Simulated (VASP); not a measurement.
## CaO (rock salt type): single point with PBE

Crystal: CaO (rock salt type).

```xyz
2
Lattice="0.0000 2.3994 2.3994 2.3994 0.0000 2.3994 2.3994 2.3994 0.0000" Properties=species:S:1:pos:R:3 pbc="T T T"
Ca    0.0000    0.0000    0.0000
O     2.3994    2.3994    2.3994
```

```
Program                : VASP 6.6.1
Task                   : single point
Functional             : PBE
Potentials or basis    : VASP PAW PBE potentials, release 64 (Ca_sv, O)
Cutoff                 : 520 eV
k mesh                 : 39 × 39 × 39
Occupations            : fermi-dirac, width 0.0612256 eV
Spin                   : no spin polarisation
Dipole correction      : no
Further INCAR settings : ALGO = Normal; EDIFF = 1e-07; NBANDS = 15
```

The pressure is 2.8 GPa and the band gap on the k mesh is 3.64 eV (least direct gap 4.01 eV).

Levels at points of the mesh, in eV from the valence-band top:
```csv
k point,band 6,band 7,band 8,band 9,band 10,band 11
"(0.00, 0.00, 0.00)",0.00,0.00,0.00,4.75,6.24,6.24
```

Wall time 10 min on 1 thread of Intel Xeon 8481C, with other jobs on the host, peak memory 0.71 GiB.

Caveat: an odd mesh through Γ misses points on the zone boundary, where band edges can lie.
